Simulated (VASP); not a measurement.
Runs of VASP 6.6.1 on TlCl. The structure is cubic, space group Pm-3m (No. 221). The conventional cell has a = 3.839 Å, b = 3.839 Å, c = 3.839 Å, α = 90.00°, β = 90.00°, γ = 90.00°. Tl (site symmetry m-3m) has 8 Cl at 3.32 Å and 6 Tl at 3.84 Å within 4.4 Å. Cl (site symmetry m-3m) has 8 Tl at 3.32 Å and 6 Cl at 3.84 Å within 4.4 Å. 

```csv
level,k mesh,cutoff (eV),smearing,grid for exact exchange (PRECFOCK),share of exact exchange,screening parameter,gap on the mesh (eV),pressure (GPa)
HSE06,2 × 2 × 2,400,gaussian 0.01 eV,Normal,0.25,0.2079 1/Å,2.90,3.2
r2SCAN,4 × 4 × 4,550,tetrahedron,-,-,-,2.51,0.0
PBE-based screened hybrid with 35 % exact exchange,4 × 4 × 4,400,gaussian 0.01 eV,Normal,0.35,0.3 1/Å,2.91,0.7
r2SCAN,4 × 4 × 4,550,gaussian 0.05 eV,-,-,-,2.51,0.0
r2SCAN,4 × 4 × 4,550,gaussian 0.01 eV,-,-,-,2.51,0.0
r2SCAN,4 × 4 × 4,550,methfessel-paxton 0.2 eV,-,-,-,2.51,0.0
PBE,2 × 2 × 2,500,gaussian 0.01 eV,-,-,-,1.99,(b)
r2SCAN,4 × 4 × 4,550,methfessel-paxton 0.05 eV,-,-,-,2.51,0.0
PBE-based screened hybrid with 15 % exact exchange,4 × 4 × 4,400,gaussian 0.01 eV,Normal,0.15,0.5 1/Å,(a),1.0
PBE-based global hybrid with 20 % exact exchange,4 × 4 × 4,400,gaussian 0.01 eV,Normal,0.2,-,3.25,0.7
r2SCAN,2 × 2 × 2,550,gaussian 0.01 eV,-,-,-,(c),2.8
```

Alike in all rows: task single point; potentials or basis VASP PAW PBE potentials, release 64 (Tl_d, Cl); no spin polarisation; cell as given.

**Question.** Estimate the missing entries.

**Answer.** (a) 2.29; (b) 4.2; (c) 2.42.

Caveats: some runs use coarse meshes; spin-orbit coupling is left out, which moves the levels of the heavy elements; the PAW data sets were made with another functional, which shifts forces and pressure a little (at least some runs).

A k mesh can miss the band edges, and the runs leave out spin-orbit coupling on Tl.

Timing: 11 timed runs behind this (inputs of 2 atoms) needed 4.2 s to 5.7 min of wall time each (median 37 s), on one MPI rank of Intel Xeon Platinum 8259CL (Skylake/Cascade Lake). Of these: PBE single point, 4.2 s; HSE06 single point, 30 s; r2SCAN single point (6 runs), 22 to 37 s each. Launch command: `mpirun -np 1 vasp_std > vasp.out`. The times give a sense of scale, and aren't a controlled comparison. The hosts were shared with other jobs.
